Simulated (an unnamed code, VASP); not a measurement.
## Lu in VASP and in the unnamed code

Contents of POSCAR:

```
Lu
1.0
    3.1747185082      0.0000000000      0.0000000000
    0.0000000000      3.1747185082      0.0000000000
    0.0000000000      0.0000000000      3.1747185082
Lu
1
Direct
    0.0000000000      0.0000000000      0.0000000000
```

Contents of INCAR.step1:

```
PREC = Accurate
ENCUT = 520
ISMEAR = -1
SIGMA = 0.1
LREAL = F
LASPH = T
NELM = 100
NBANDS = 18
GGA = PE
ALGO = Normal
EDIFF = 1E-4
LWAVE = T
LCHARG = F
```

File INCAR.step2:

```
PREC = Accurate
ENCUT = 520
EDIFF = 1E-6
ISMEAR = -1
SIGMA = 0.1
LREAL = F
LASPH = T
NELM = 100
ALGO = Normal
ISIF = 2
LWAVE = F
LCHARG = T
METAGGA = R2SCAN
LMIXTAU = T
LELF = T
LVHAR = T
NBANDS = 18
ISTART = 1
```

KPOINTS

```
Automatic mesh
0
Gamma
  11 11 11
```

Input for the unnamed code:

```yaml
crystal:
  lattice:
    - [3.1747185082, 0.0, 0.0]
    - [0.0, 3.1747185082, 0.0]
    - [0.0, 0.0, 3.1747185082]
  atoms:
    - { symbol: Lu, position: [0.0, 0.0, 0.0] }
hamiltonian:
  xc: r2scan
  pseudopotentials:
    kind: paw
    paw:
      Lu: "pseudopotentials/Lu.paw"
basis:
  ecutwfc: 500
  fft_grid_basis: typed
kpoints:
  mp_grid: { grid: [11, 11, 11], shift: [0, 0, 0] }
magnetization:
  spin_polarized: false
scf:
  occupations: { method: fermi_dirac, width: 0.1 }
  lower_state_search: "off"
output:
  stress: true
  write_density: true
  write_potential: true
  elf: true
  volumetric_format: npy
```

Alike in both runs: task single point; functional r2SCAN; k mesh 11 × 11 × 11; occupations fermi-dirac, width 0.1 eV; no spin polarisation.

|  | VASP | unnamed code |
| --- | --- | --- |
| version | VASP 6.6.1 | unnamed code |
| potentials or method | VASP PAW PBE potentials, release 64 (Lu) | plane waves (500 eV) with PAW, scalar-relativistic |
| plane-wave cutoff (eV) | 520 | 500 |
| valence electrons in the cell | 25 | 25 |

```csv
,VASP,unnamed code,unnamed code less VASP
pressure (GPa),0.1,0.1,-0.01
```

VASP's potentials were made for PBE, not for r2SCAN.

Neither program's run includes spin-orbit coupling.

Time and hardware:

- unnamed code: 10 s of wall time on 1 thread of an Intel Xeon Platinum 8259CL (Skylake/Cascade Lake), started by `dft run input.yaml --threads 1 --pin off --max-ram 3584MiB --backend cpu --events-out ev --progress --plain --runs-dir out`.

Each run was timed once on a host shared with other jobs, which can slow it. A time includes anything else that the run computed. The unnamed code was a development build.
